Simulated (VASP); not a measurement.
# MoSeS (v_n3.pb) in VASP: single point with PBEsol+D4

Aim: the single point of MoSeS (v_n3.pb) with PBEsol+D4.

All numbers are computed with VASP 6.6.1; they aren't measurements. Logs are shortened: lines on timing, memory, paths and dates and some standing lists are left out, and cuts for length are marked.

**1. The cell of the first run**

The cell holds a slab with vacuum, 3 atoms: a = 3.185 Å, b = 3.185 Å, c = 25.163 Å, α = 90.00°, β = 90.00°, γ = 120.00°.

**2. Single point, PBEsol+D4**

File INCAR:

```
SYSTEM = MoSeS
PREC = Accurate
ENCUT = 400
EDIFF = 1E-6
ISMEAR = 0
SIGMA = 0.04
LREAL = .FALSE.
LASPH = .TRUE.
NELM = 120
ALGO = Normal
ISIF = 2
LWAVE = .FALSE.
LCHARG = .FALSE.
LDIPOL = .TRUE.
IDIPOL = 3
DIPOL = 0.5 0.5 0.646
GGA = PS
IVDW = 13
NBANDS = 20
GGA_COMPAT = .FALSE.
NELMDL = -8
```

File KPOINTS:

```
Automatic mesh
0
G
  12 12 1
  0 0 0
```

File POSCAR:

```
MoSeS
1.0
    3.1854210977      0.0000000000      0.0000000000
   -1.5927105489      2.7586555924      0.0000000000
    0.0000000000      0.0000000000     25.1626816510
S Mo Se
1 1 1
Direct
    0.3333333333      0.6666666667      0.5819348644
    1.0000000000      0.0000000000      0.6440470011
    0.3333333333      0.6666666667      0.7118597918
```

Potentials or basis: VASP PAW PBE potentials, release 64 (S, Mo_sv, Se).

The run is started by

```sh
> cat potpaw_PBE.64/S/POTCAR potpaw_PBE.64/Mo_sv/POTCAR potpaw_PBE.64/Se/POTCAR > POTCAR
> mpirun -np 1 vasp_std > vasp.out
```

OUTCAR:

```text
SYSTEM = MoSeS
   PREC = Accurate
   ENCUT = 400
   EDIFF = 1E-6
   ISMEAR = 0
   LREAL = .FALSE.
   LASPH = .TRUE.
   NELM = 120
   ISIF = 2
   GGA = PS
   IVDW = 13
   NELMDL = -8

 ion  position               nearest neighbor table
   1  0.333  0.667  0.582-   2 2.41   2 2.41   2 2.41
   2  0.000  0.000  0.644-   1 2.41   1 2.41   1 2.41   3 2.51   3 2.51   3 2.51
   3  0.333  0.667  0.712-   2 2.51   2 2.51   2 2.51

  LATTYP: Found a hexagonal cell.
 ALAT       =     3.1854210977
 C/A-ratio  =     7.8993266131

  Lattice vectors:

 A1 = (   3.1854210977,   0.0000000000,   0.0000000000)
 A2 = (  -1.5927105489,   2.7586555924,   0.0000000000)
 A3 = (   0.0000000000,   0.0000000000,  25.1626816510)

Analysis of symmetry for initial positions (statically):
=====================================================================
 Subroutine PRICEL returns:
 Original cell was already a primitive cell.

 Routine SETGRP: Setting up the symmetry group for a
 hexagonal supercell.

 Subroutine GETGRP returns: Found  6 space group operations
 (whereof  6 operations were pure point group operations)
 out of a pool of 24 trial point group operations.

The static configuration has the point symmetry C_3v.

Analysis of symmetry for dynamics (positions and initial velocities):
=====================================================================
 Subroutine PRICEL returns:
 Original cell was already a primitive cell.

 Routine SETGRP: Setting up the symmetry group for a
 hexagonal supercell.

 Subroutine GETGRP returns: Found  6 space group operations
 (whereof  6 operations were pure point group operations)
 out of a pool of 24 trial point group operations.

The dynamic configuration has the point symmetry C_3v.

 Subroutine INISYM returns: Found  6 space group operations
 (whereof  6 operations are pure point group operations),
 and found     1 'primitive' translations

----------------------------------------------------------------------------------------

                                     Primitive cell

  volume of cell :     221.1166

  direct lattice vectors                    reciprocal lattice vectors
     3.185421098  0.000000000  0.000000000     0.313930237  0.181247707  0.000000000
    -1.592710549  2.758655592  0.000000000     0.000000000  0.362495414  0.000000000
     0.000000000  0.000000000 25.162681651     0.000000000  0.000000000  0.039741392

  length of vectors
     3.185421098  3.185421098 25.162681651     0.362495414  0.362495414  0.039741392

  position of ions in fractional coordinates (direct lattice)
     0.333333333  0.666666667  0.581934864
     0.000000000  0.000000000  0.644047001
     0.333333333  0.666666667  0.711859792

  ion indices of the primitive-cell ions
   primitive index   ion index
                 1           1
                 2           2
                 3           3

----------------------------------------------------------------------------------------

 KPOINTS: Automatic mesh

Automatic generation of k-mesh.
 Grid dimensions read from file:
 generate k-points for:   12   12    1

 Generating k-lattice:

  Cartesian coordinates                     Fractional coordinates (reciprocal lattice)
     0.026160853  0.015103976  0.000000000     0.083333333 -0.000000000  0.000000000
     0.000000000  0.030207951  0.000000000     0.000000000  0.083333333  0.000000000
     0.000000000  0.000000000  0.039741392     0.000000000  0.000000000  1.000000000

  Length of vectors
     0.030207951  0.030207951  0.039741392

  Shift w.r.t. Gamma in fractional coordinates (k-lattice)
     0.000000000  0.000000000  0.000000000

 Subroutine IBZKPT returns following result:
 ===========================================

 Found     19 irreducible k-points:

 Following reciprocal coordinates:
            Coordinates               Weight
  0.000000  0.000000  0.000000      1.000000
  0.083333 -0.000000  0.000000      6.000000
  0.166667 -0.000000  0.000000      6.000000
  0.250000  0.000000  0.000000      6.000000
  0.333333  0.000000  0.000000      6.000000
  0.416667 -0.000000  0.000000      6.000000
[... 11 lines left out ...]
  0.333333  0.250000  0.000000     12.000000
  0.333333  0.333333  0.000000      2.000000
   k-points           NKPTS =     19   k-points in BZ     NKDIM =     19   number of bands    NBANDS=     20
   number of dos      NEDOS =    301   number of ions     NIONS =      3
   total plane-waves  NPLWV =  96768
   dimension x,y,z NGX =    24 NGY =   24 NGZ =  168
   dimension x,y,z NGXF=    48 NGYF=   48 NGZF=  336
   ions per type =               1   1   1
   NGX,Y,Z   is equivalent  to a cutoff of  12.53, 12.53, 11.10 a.u.
   NGXF,Y,Z  is equivalent  to a cutoff of  25.05, 25.05, 22.20 a.u.
 SYSTEM =  MoSeS
   PREC   = accura    normal or accurate (medium, high low for compatibility)
   ISTART =      0    job   : 0-new  1-cont  2-samecut
   ICHARG =      2    charge: 1-file 2-atom 10-const
   ISPIN  =      1    spin polarized calculation?
   LNONCOLLINEAR =      F non collinear calculations
   LSORBIT =      F    spin-orbit coupling
   LASPH  =      T    aspherical Exc in radial PAW
   ENCUT  =  400.0 eV  29.40 Ry    5.42 a.u.   5.19  5.19 41.03*2*pi/ulx,y,z
   NELM   =    120;   NELMIN=  2; NELMDL= -8     # of ELM steps
   EDIFF  = 0.1E-05   stopping-criterion for ELM
   LREAL  =      F    real-space projection
   EDIFFG = 0.1E-04   stopping-criterion for IOM
   NSW    =      0    number of steps for IOM
   IBRION =     -1    ionic relax: 0-MD 1-quasi-New 2-CG
   NFREE  =      0    steps in history (QN), initial steepest desc. (CG)
   ISIF   =      2    stress and relaxation
   ISYM   =      2    0-nonsym 1-usesym 2-fastsym
   POTIM  = 0.5000    time-step for ionic-motion
   TEBEG  =    0.0;   TEEND  =   0.0 temperature during run
   PSTRESS=    0.0 pullay stress
   NELECT =      26.0000    total number of electrons
   NUPDOWN=      -1.0000    fix difference up-down
   EMIN   =  10.00;   EMAX   =-10.00  energy-range for DOS
   EFERMI =   0.00;   METHOD = LEGACY
   ISMEAR =     0;   SIGMA  =   0.04  broadening in eV -4-tet -1-fermi 0-gaus
   EFERMI_NEDOS =   21; number of points for ismear=-14 and -15
   IALGO  =     38    algorithm
   IMIX   =      4    mixing-type and parameters
     AMIX     =   0.40;   BMIX     =  1.00
     AMIX_MAG =   1.60;   BMIX_MAG =  1.00
  volume/ion in A,a.u.               =      73.71       497.39
  Fermi-wavevector in a.u.,A,eV,Ry     =   0.802033  1.515622  8.752040  0.643257
  Thomas-Fermi vector in A             =   1.909633
   LORBIT       =      0    0 simple, 1 ext, 2 COOP (PROOUT), +10 PAW based schemes
   GGA     = PS    functional components
   LHFCALC =     F    Hartree Fock is set to
   AEXX    =    0.0000 exact exchange contribution
   IVDW    =    13    specifies the selected vdW correction
   LEPSILON=     F    determine dielectric tensor
   LRPA    =     F    only Hartree local field effects (RPA)
 non-spin polarized calculation
 Gauss-broadening in eV      SIGMA  =   0.04
  energy-cutoff  :      400.00
  volume of cell :      221.12
 maximum number of plane-waves:      4051
 NGX is ok and might be reduce to    24
   NGX = 11   NGY = 11   NGZ = 83

 dipolmoment           0.000000      0.000000      0.000018 electrons x Angstroem

 number of electron      26.0000001 magnetization

 dipolmoment           0.000000      0.000000     -0.033429 electrons x Angstroem

 Free energy of the ion-electron system (eV)
  ---------------------------------------------------
  ext. energy  EPLUGINS =         0.00000000
  ---------------------------------------------------
  free energy    TOTEN  =       -22.46852851 eV

  energy without entropy =      -22.46852851  energy(sigma->0) =      -22.46852851

 E-fermi :  -2.1934     XC(G=0):  -3.1804

 val. band max:       -2.5311162542   @ k =   0.3333   0.3333   0.0000
 cond. band min:      -0.8604454632   @ k =   0.1667   0.1667   0.0000
 fundamental gap:      1.6706707909
 Fermi energy:        -2.1934027437

 k-point     1 :       0.0000    0.0000    0.0000
  band No.  band energies     occupation
      1     -63.2119      2.00000
      2     -37.4369      2.00000
      3     -37.1700      2.00000
      4     -37.1700      2.00000
      5     -16.9477      2.00000
      6     -15.6018      2.00000
[... 12 lines left out ...]
     19       3.0588      0.00000
     20       3.0888      0.00000

 k-point     2 :       0.0833   -0.0000    0.0000
  band No.  band energies     occupation
      1     -63.2094      2.00000
      2     -37.4317      2.00000
      3     -37.1953      2.00000
      4     -37.1757      2.00000
      5     -16.8419      2.00000
      6     -15.5467      2.00000
[... 12 lines left out ...]
     19       3.2191      0.00000
     20       3.2447      0.00000

 k-point     3 :       0.1667   -0.0000    0.0000
  band No.  band energies     occupation
      1     -63.2025      2.00000
      2     -37.4177      2.00000
      3     -37.2644      2.00000
      4     -37.1915      2.00000
      5     -16.5386      2.00000
      6     -15.3892      2.00000
[... 12 lines left out ...]
     19       3.6230      0.00000
     20       3.6630      0.00000

 k-point     4 :       0.2500    0.0000    0.0000
  band No.  band energies     occupation
      1     -63.1931      2.00000
      2     -37.3985      2.00000
      3     -37.3576      2.00000
      4     -37.2130      2.00000
      5     -16.0830      2.00000
      6     -15.1550      2.00000
[... 12 lines left out ...]
     19       4.2263      0.00000
     20       4.3184      0.00000

 k-point     5 :       0.3333    0.0000    0.0000
  band No.  band energies     occupation
      1     -63.1837      2.00000
      2     -37.4495      2.00000
      3     -37.3793      2.00000
      4     -37.2346      2.00000
      5     -15.5613      2.00000
      6     -14.8904      2.00000
[... 12 lines left out ...]
     19       4.8540      0.00000
     20       5.0683      0.00000

 k-point     6 :       0.4167   -0.0000    0.0000
  band No.  band energies     occupation
      1     -63.1768      2.00000
      2     -37.5158      2.00000
      3     -37.3651      2.00000
      4     -37.2502      2.00000
      5     -15.1209      2.00000
      6     -14.6647      2.00000
[... 12 lines left out ...]
     19       4.9021      0.00000
     20       5.0905      0.00000

 k-point     7 :       0.5000    0.0000    0.0000
  band No.  band energies     occupation
      1     -63.1743      2.00000
      2     -37.5398      2.00000
      3     -37.3599      2.00000
      4     -37.2559      2.00000
      5     -14.9459      2.00000
      6     -14.5687      2.00000
[... 12 lines left out ...]
     19       5.0986      0.00000
     20       5.3456      0.00000
[... 162 lines left out ...]
 k-point    15 :       0.3333    0.1667    0.0000
  band No.  band energies     occupation
      1     -63.1743      2.00000
      2     -37.4936      2.00000
      3     -37.3599      2.00000
      4     -37.3038      2.00000
      5     -14.9700      2.00000
      6     -14.5658      2.00000
[... 12 lines left out ...]
     19       5.5676      0.00000
     20       6.0963      0.00000

 k-point    16 :       0.4167    0.1667    0.0000
  band No.  band energies     occupation
      1     -63.1721      2.00000
      2     -37.5095      2.00000
      3     -37.3555      2.00000
      4     -37.3138      2.00000
      5     -14.8182      2.00000
      6     -14.4754      2.00000
[... 12 lines left out ...]
     19       6.0977      0.00000
     20       6.5308      0.00000

 k-point    17 :       0.2500    0.2500    0.0000
  band No.  band energies     occupation
      1     -63.1743      2.00000
      2     -37.4717      2.00000
      3     -37.3599      2.00000
      4     -37.3262      2.00000
      5     -14.9781      2.00000
      6     -14.5646      2.00000
[... 12 lines left out ...]
     19       5.5174      0.00000
     20       5.9301      0.00000

 k-point    18 :       0.3333    0.2500    0.0000
  band No.  band energies     occupation
      1     -63.1709      2.00000
      2     -37.4762      2.00000
      3     -37.3633      2.00000
      4     -37.3529      2.00000
      5     -14.7440      2.00000
      6     -14.4192      2.00000
[... 12 lines left out ...]
     19       5.3889      0.00000
     20       6.4905      0.00000

 k-point    19 :       0.3333    0.3333    0.0000
  band No.  band energies     occupation
      1     -63.1696      2.00000
      2     -37.4476      2.00000
      3     -37.4071      2.00000
      4     -37.3504      2.00000
      5     -14.6611      2.00000
      6     -14.3601      2.00000
[... 12 lines left out ...]
     19       4.5736      0.00000
     20       6.8605      0.00000

------------------------ aborting loop because EDIFF is reached ----------------------------------------

 vacuum level on the upper side and lower side of the slab       (xc-potential included)        -0.343         0.329

  DFT-D4 for vdW energy calculation

  Edisp (eV):   -0.53941

  FORCE on cell =-STRESS in cart. coord.  units (eV):
  Direction    XX          YY          ZZ          XY          YZ          ZX
  --------------------------------------------------------------------------------------
  -------------------------------------------------------------------------------------
  Total      -0.43819    -0.43819    -1.16984     0.00000     0.00000     0.00000
  in kB      -3.17502    -3.17502    -8.47647     0.00000     0.00000     0.00000
  external pressure =       -4.94 kB  Pullay stress =        0.00 kB

 VOLUME and BASIS-vectors are now :
 -----------------------------------------------------------------------------
  energy-cutoff  :      400.00
  volume of cell :      221.12
      direct lattice vectors                 reciprocal lattice vectors
     3.185421098  0.000000000  0.000000000     0.313930237  0.181247707  0.000000000
    -1.592710549  2.758655592  0.000000000     0.000000000  0.362495414  0.000000000
     0.000000000  0.000000000 25.162681651     0.000000000  0.000000000  0.039741392

 POSITION                                       TOTAL-FORCE (eV/Angst)
 -----------------------------------------------------------------------------------
     -0.00000      1.83910     14.64304         0.000000     -0.000000      0.580565
      0.00000      0.00000     16.20595        -0.000000      0.000000     -0.490100
     -0.00000      1.83910     17.91230         0.000000     -0.000000     -0.090464
 -----------------------------------------------------------------------------------
    total drift:                                0.000000      0.000000     -0.000034

  FREE ENERGIE OF THE ION-ELECTRON SYSTEM (eV)
  ---------------------------------------------------
  free  energy   TOTEN  =       -23.0079341861 eV

  energy  without entropy=      -23.0079341861  energy(sigma->0) =      -23.00793419

 vacuum level on the upper side and lower side of the slab         2.722         3.411
```

It took 57 s on 1 thread of Intel Xeon Platinum 8488C (Sapphire Rapids), shared host; peak memory 0.3 GiB.

Results:

- Free energy: -23.0079 eV
- Largest force: 0.581 eV/Å
- Band gap on the k mesh: 1.67 eV, indirect (least direct gap 1.79 eV)
- Dispersion energy per atom: -0.180 eV

Forces in eV/Å, atoms in the order of the input:
```
S    0.000  0.000  0.581
Mo   0.000  0.000 -0.490
Se   0.000  0.000 -0.090
```

Caveat: the PAW data sets were made with another functional, which shifts forces and pressure a little.
